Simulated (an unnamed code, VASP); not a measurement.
Two plane-wave programs on GeMo3Pt

```
Ge Mo Pt
1.0
     6.31035    0.00000    0.00000
    -3.15517    5.46492    0.00000
     0.00000    0.00000    4.89793
Ge Mo Pt
2 6 2
Cartesian
  0.0000 0.0000 0.0000
  0.0000 0.0000 2.4490
  0.0000 2.2262 1.2245
  4.3824 1.1131 3.6734
  1.2272 4.3518 1.2245
  3.1552 3.2387 3.6734
  -1.2272 4.3518 1.2245
  1.9280 1.1131 3.6734
  0.0000 3.6433 3.6734
  3.1552 1.8216 1.2245
```

Change from the starting cell: species swapped into the BaMnO3 type (P6_3/mmc, No. 194).

Alike in both runs: functional PBE; k mesh 3 × 3 × 3; occupations gaussian, width 0.2 eV; no spin polarisation.

The unnamed code relaxed the structure, and its values are those at the end. VASP's run is a single point on that final structure, the one shown.

|  | VASP | unnamed code |
| --- | --- | --- |
| version | VASP 6.6.1 | unnamed code |
| potentials or method | VASP PAW PBE potentials, release 64 (Ge_d, Mo_sv, Pt), cutoff 520 eV | scalar-relativistic, plane waves, PAW |
| valence electrons in the cell | 132 | 148 |

```tsv
	VASP	unnamed code	unnamed code less VASP
gap on the k mesh at the Fermi level (eV)	none	none	-
pressure (GPa)	0.5	0.2	-0.36
rms of the force components (eV/Å)	0.019	0.001	-0.0177
```

A gap of «none» marks a metal or a gap that the smearing closes. VASP's potentials hold 132 valence electrons a cell and the unnamed code's 148, so a difference there can come from the potentials and not from the codes.

The k mesh is coarse, so the values compare programs but aren't converged. Spin-orbit coupling is off throughout.

Cost of the runs:

|  | unnamed code | VASP |
| --- | --- | --- |
| wall time | 81 s | not given |
| run on | 1 thread | 1 core |
| processor | Intel Xeon at 2.7 GHz | Intel Xeon 6975P-C (Granite Rapids) |
| launch command | `dft run input.yaml --threads 1 --pin off --max-ram 2560MiB --backend cpu --events-out ev --progress --plain --runs-dir out` | `mpirun -np 1 vasp_std > vasp.out` |

Each time is that of a single run on a host shared with other jobs, which can slow it. The unnamed code's time covers its whole relaxation, of 8 steps. The unnamed code was a development build. These times show the scale of the cost.
